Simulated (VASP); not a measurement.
# Ta3H in VASP: relaxation of the atoms with PBE

Aim: the relaxation of the atoms of Ta3H with PBE.

Program: VASP 6.6.1. These are calculated values, not measurements. Logs are shortened: lines on timing, memory, paths and dates and some standing lists are left out, and cuts for length are marked.

**1. The cell of the first run**

The cell holds a slab with vacuum, 4 atoms: a = 2.874 Å, b = 2.874 Å, c = 20.027 Å, α = 90.00°, β = 90.00°, γ = 109.47°.

**2. Relaxation of the atoms, PBE**

File INCAR:

```
SYSTEM = Ta3H
PREC = Accurate ; ENCUT = 520
EDIFF = 1E-6 ; ISMEAR = 0
SIGMA = 0.1 ; LREAL = .False.
LASPH = .True. ; NELM = 60
ALGO = Normal ; ISIF = 2
LWAVE = .False. ; LCHARG = .False.
LDIPOL = .True. ; IDIPOL = 3
DIPOL = 0.5 0.5 0.363 ; GGA = PE
IBRION = 2 ; NSW = 36
EDIFFG = -0.025
```

File KPOINTS:

```
Automatic mesh
0
Gamma
  10 10 1
  0 0 0
```

File POSCAR:

```
Ta3H
1.0
    2.8743098521      0.0000000000      0.0000000000
   -0.9581032840      2.7099253168      0.0000000000
    0.0000000000      0.0000000000     20.0266897122
Ta H
3 1
Selective dynamics
Direct
    0.5000000000      0.5000000000      0.1997334586  F F F
    0.0000000000      0.0000000000      0.3127671377  F F F
    0.5000000000      0.5000000000      0.4257663066  F F F
    0.6666666667      0.6666666667      0.5121230592  F F T
```

Potentials or basis: VASP PAW PBE potentials, release 64 (Ta_pv, H).

Launch:

```console
$ cat potpaw_PBE.64/Ta_pv/POTCAR potpaw_PBE.64/H/POTCAR > POTCAR
$ mpirun -np 1 vasp_std > vasp.out
```

OUTCAR:

```text
SYSTEM = Ta3H
   PREC = Accurate
   ENCUT = 520
   EDIFF = 1E-6
   ISMEAR = 0
   LREAL = .False.
   LASPH = .True.
   NELM = 60
   ISIF = 2
   GGA = PE
   IBRION = 2
   NSW = 36
   EDIFFG = -0.025

 ion  position               nearest neighbor table
   1  0.500  0.500  0.200-   2 2.81   2 2.81   2 3.26   2 3.26
   2  0.000  0.000  0.313-   3 2.81   3 2.81   1 2.81   1 2.81   3 3.26   3 3.26   1 3.26   1 3.26

   3  0.500  0.500  0.426-   4 1.82   2 2.81   2 2.81   2 3.26   2 3.26
   4  0.667  0.667  0.512-   3 1.82

  LATTYP: Found a base centered orthorhombic cell.
 ALAT       =     3.3189671337
 B/A-ratio  =     1.4142135624
 C/A-ratio  =     6.0340126629

  Lattice vectors:

 A1 = (   2.8743098521,   0.0000000000,   0.0000000000)
 A2 = (  -0.9581032840,   2.7099253168,   0.0000000000)
 A3 = (   0.0000000000,   0.0000000000,  20.0266897122)

Analysis of symmetry for initial positions (statically):
=====================================================================
 Subroutine PRICEL returns:
 Original cell was already a primitive cell.

 Routine SETGRP: Setting up the symmetry group for a
 base centered orthorhombic supercell.

 Subroutine GETGRP returns: Found  2 space group operations
 (whereof  2 operations were pure point group operations)
 out of a pool of  8 trial point group operations.

The static configuration has the point symmetry C_1h.

Analysis of symmetry for dynamics (positions and initial velocities):
=====================================================================
 Subroutine PRICEL returns:
 Original cell was already a primitive cell.

 Routine SETGRP: Setting up the symmetry group for a
 base centered orthorhombic supercell.

 Subroutine GETGRP returns: Found  2 space group operations
 (whereof  2 operations were pure point group operations)
 out of a pool of  8 trial point group operations.

The dynamic configuration has the point symmetry C_1h.

Analysis of constrained symmetry for selective dynamics:
=====================================================================
 Subroutine PRICEL returns:
 Original cell was already a primitive cell.

 Routine SETGRP: Setting up the symmetry group for a
 base centered orthorhombic supercell.

 Subroutine GETGRP returns: Found  2 space group operations
 (whereof  2 operations were pure point group operations)
 out of a pool of  8 trial point group operations.

The constrained configuration has the point symmetry C_1h.

 Subroutine INISYM returns: Found  2 space group operations
 (whereof  2 operations are pure point group operations),
 and found     1 'primitive' translations

----------------------------------------------------------------------------------------

                                     Primitive cell

  volume of cell :     155.9912

  direct lattice vectors                    reciprocal lattice vectors
     2.874309852  0.000000000  0.000000000     0.347909603  0.123004620  0.000000000
    -0.958103284  2.709925317  0.000000000     0.000000000  0.369013859  0.000000000
     0.000000000  0.000000000 20.026689712     0.000000000  0.000000000  0.049933365

  length of vectors
     2.874309852  2.874309852 20.026689712     0.369013859  0.369013859  0.049933365

  position of ions in fractional coordinates (direct lattice)
     0.500000000  0.500000000  0.199733459
     0.000000000  0.000000000  0.312767138
     0.500000000  0.500000000  0.425766307
     0.666666667  0.666666667  0.512123059

  ion indices of the primitive-cell ions
   primitive index   ion index
                 1           1
                 2           2
                 3           3
                 4           4

----------------------------------------------------------------------------------------

 KPOINTS: Automatic mesh

Automatic generation of k-mesh.
 Grid dimensions read from file:
 generate k-points for:   10   10    1

 Generating k-lattice:

  Cartesian coordinates                     Fractional coordinates (reciprocal lattice)
     0.034790960  0.012300462  0.000000000     0.100000000  0.000000000  0.000000000
     0.000000000  0.036901386  0.000000000     0.000000000  0.100000000  0.000000000
     0.000000000  0.000000000  0.049933365     0.000000000  0.000000000  1.000000000

  Length of vectors
     0.036901386  0.036901386  0.049933365

  Shift w.r.t. Gamma in fractional coordinates (k-lattice)
     0.000000000  0.000000000  0.000000000

 Subroutine IBZKPT returns following result:
 ===========================================

 Found     31 irreducible k-points:

 Following reciprocal coordinates:
            Coordinates               Weight
  0.000000  0.000000  0.000000      1.000000
  0.100000  0.000000  0.000000      4.000000
  0.200000  0.000000  0.000000      4.000000
  0.300000 -0.000000  0.000000      4.000000
  0.400000  0.000000  0.000000      4.000000
  0.500000 -0.000000  0.000000      2.000000
[... 16 lines left out ...]
  0.300000  0.300000  0.000000      2.000000
  0.400000  0.300000  0.000000      4.000000
 [... further k-points ...]
   k-points           NKPTS =     31   k-points in BZ     NKDIM =     31   number of bands    NBANDS=     21
   number of dos      NEDOS =    301   number of ions     NIONS =      4
   total plane-waves  NPLWV =  86400
   dimension x,y,z NGX =    24 NGY =   24 NGZ =  150
   dimension x,y,z NGXF=    48 NGYF=   48 NGZF=  300
   ions per type =               3   1
   NGX,Y,Z   is equivalent  to a cutoff of  13.88, 13.88, 12.45 a.u.
   NGXF,Y,Z  is equivalent  to a cutoff of  27.76, 27.76, 24.90 a.u.
 SYSTEM =  Ta3H
   PREC   = accura    normal or accurate (medium, high low for compatibility)
   ISTART =      0    job   : 0-new  1-cont  2-samecut
   ICHARG =      2    charge: 1-file 2-atom 10-const
   ISPIN  =      1    spin polarized calculation?
   LNONCOLLINEAR =      F non collinear calculations
   LSORBIT =      F    spin-orbit coupling
   LASPH  =      T    aspherical Exc in radial PAW
   ENCUT  =  520.0 eV  38.22 Ry    6.18 a.u.   5.34  5.34 37.24*2*pi/ulx,y,z
   NELM   =     60;   NELMIN=  2; NELMDL= -5     # of ELM steps
   EDIFF  = 0.1E-05   stopping-criterion for ELM
   LREAL  =      F    real-space projection
   EDIFFG = -.3E-01   stopping-criterion for IOM
   NSW    =     36    number of steps for IOM
   IBRION =      2    ionic relax: 0-MD 1-quasi-New 2-CG
   NFREE  =      1    steps in history (QN), initial steepest desc. (CG)
   ISIF   =      2    stress and relaxation
   ISYM   =      2    0-nonsym 1-usesym 2-fastsym
   POTIM  = 0.5000    time-step for ionic-motion
   TEBEG  =    0.0;   TEEND  =   0.0 temperature during run
   PSTRESS=    0.0 pullay stress
   NELECT =      34.0000    total number of electrons
   NUPDOWN=      -1.0000    fix difference up-down
   EMIN   =  10.00;   EMAX   =-10.00  energy-range for DOS
   EFERMI =   0.00;   METHOD = LEGACY
   ISMEAR =     0;   SIGMA  =   0.10  broadening in eV -4-tet -1-fermi 0-gaus
   EFERMI_NEDOS =   21; number of points for ismear=-14 and -15
   IALGO  =     38    algorithm
   IMIX   =      4    mixing-type and parameters
     AMIX     =   0.40;   BMIX     =  1.00
     AMIX_MAG =   1.60;   BMIX_MAG =  1.00
  volume/ion in A,a.u.               =      39.00       263.17
  Fermi-wavevector in a.u.,A,eV,Ry     =   0.985223  1.861801 13.206684  0.970664
  Thomas-Fermi vector in A             =   2.116514
   LORBIT       =      0    0 simple, 1 ext, 2 COOP (PROOUT), +10 PAW based schemes
   GGA     = PE    functional components
   LHFCALC =     F    Hartree Fock is set to
   AEXX    =    0.0000 exact exchange contribution
   IVDW    =     0    specifies the selected vdW correction
   LEPSILON=     F    determine dielectric tensor
   LRPA    =     F    only Hartree local field effects (RPA)
 conjugate gradient relaxation of ions
 non-spin polarized calculation
 Gauss-broadening in eV      SIGMA  =   0.10
  energy-cutoff  :      520.00
  volume of cell :      155.99
 maximum number of plane-waves:      4238
 NGX is ok and might be reduce to    24

 dipolmoment           0.000000      0.000000     -0.373476 electrons x Angstroem

--------------------------------------- Ionic step        1  -------------------------------------------

 number of electron      33.9999997 magnetization

 Free energy of the ion-electron system (eV)
  ---------------------------------------------------
  ext. energy  EPLUGINS =         0.00000000
  ---------------------------------------------------
  free energy    TOTEN  =       -36.34188650 eV

  energy without entropy =      -36.32561474  energy(sigma->0) =      -36.33375062

------------------------ aborting loop because EDIFF is reached ----------------------------------------

  FORCE on cell =-STRESS in cart. coord.  units (eV):
  Direction    XX          YY          ZZ          XY          YZ          ZX
  --------------------------------------------------------------------------------------
  -------------------------------------------------------------------------------------
  Total       -2.1684185     -1.6873224      0.8621597      0.6803727      1.1140010      0.7877165
  in kB      -22.2717129    -17.3303997      8.8551974      6.9880722     11.4418458      8.0905943
  external PRESSURE =     -10.2489717 kB  Pullay stress =       0.0000000 kB
[... 61 lines left out ...]
  energy  without entropy=      -36.3257891175  energy(sigma->0) =      -36.33392631

--------------------------------------- Ionic step        3  -------------------------------------------

 number of electron      33.9999997 magnetization

 dipolmoment           0.000000      0.000000      0.047996 electrons x Angstroem

 Free energy of the ion-electron system (eV)
  ---------------------------------------------------
  ext. energy  EPLUGINS =         0.00000000
  ---------------------------------------------------
  free energy    TOTEN  =       -36.34213869 eV

  energy without entropy =      -36.32585874  energy(sigma->0) =      -36.33399871

 E-fermi :  -1.2979     XC(G=0):  -5.5811

 val. band max:       -1.3272952956   @ k =  -0.2000   0.1000   0.0000
 cond. band min:      -1.2839418367   @ k =   0.4000   0.3000   0.0000
 fundamental gap:      0.0433534589
 Fermi energy:        -1.2979037308

 k-point     1 :       0.0000    0.0000    0.0000
  band No.  band energies     occupation
      1     -35.7756      2.00000
      2     -35.4651      2.00000
      3     -35.1047      2.00000
      4     -34.9973      2.00000
      5     -34.8684      2.00000
      6     -34.8016      2.00000
[... 550 lines left out ...]
      5     -35.3949      2.00000
      6     -35.3220      2.00000
[... 13 lines left out ...]
     20       0.2347      0.00000
     21       1.4953      0.00000

 [... further k-points ...]

------------------------ aborting loop because EDIFF is reached ----------------------------------------

 vacuum level on the upper side and lower side of the slab       (xc-potential included)         0.540        -0.604

  FORCE on cell =-STRESS in cart. coord.  units (eV):
  Direction    XX          YY          ZZ          XY          YZ          ZX
  --------------------------------------------------------------------------------------
  -------------------------------------------------------------------------------------
  Total       -2.1634568     -1.6776476      0.9823783      0.6870379      1.1402556      0.8062812
  in kB      -22.2207511    -17.2310305     10.0899561      7.0565306     11.7115058      8.2812722
  external PRESSURE =      -9.7872752 kB  Pullay stress =       0.0000000 kB

 VOLUME and BASIS-vectors are now :
 -----------------------------------------------------------------------------
  energy-cutoff  :      520.00
  volume of cell :      155.99
      direct lattice vectors                 reciprocal lattice vectors
     2.874309852  0.000000000  0.000000000     0.347909603  0.123004620  0.000000000
    -0.958103284  2.709925317  0.000000000     0.000000000  0.369013859  0.000000000
     0.000000000  0.000000000 20.026689712     0.000000000  0.000000000  0.049933365
[... 10 lines left out ...]
  FREE ENERGIE OF THE ION-ELECTRON SYSTEM (eV)
  ---------------------------------------------------
  free  energy   TOTEN  =       -36.3421386889 eV

  energy  without entropy=      -36.3258587363  energy(sigma->0) =      -36.33399871

 reached required accuracy - stopping structural energy minimisation

 vacuum level on the upper side and lower side of the slab         4.590         3.387
```

It took 2.8 min on 1 thread of Intel Xeon Platinum 8559C (Emerald Rapids), shared host; peak memory 0.33 GiB.

Results:

| Item | Value |
| --- | --- |
| Free energy | -36.3421 eV |
| Energy gained by relaxing | 0.1 meV/atom |
| Ionic steps | 3 |
| Band gap on the k mesh | zero (bands 17 and 18 overlap by 1.57 eV) |

The path:
```
step  energy change (eV)  largest force on free atoms (eV/Å)  pressure (GPa)
   1              0.0000                              0.0686           -1.02
   2             -0.0002                              0.0376           -1.01
   3             -0.0003                              0.0005           -0.98
```

Final structure:
```
Ta H
1.0
     2.87431    0.00000    0.00000
    -0.95810    2.70993    0.00000
     0.00000    0.00000   20.02669
Ta H
3 1
Direct
  0.50000 0.50000 0.19973
  0.00000 0.00000 0.31277
  0.50000 0.50000 0.42577
  0.66667 0.66667 0.51176
```

Caveat: spin-orbit coupling is left out, which moves the levels of the heavy elements.

The gap in the log of VASP goes by the Fermi energy; the results here count the filled bands.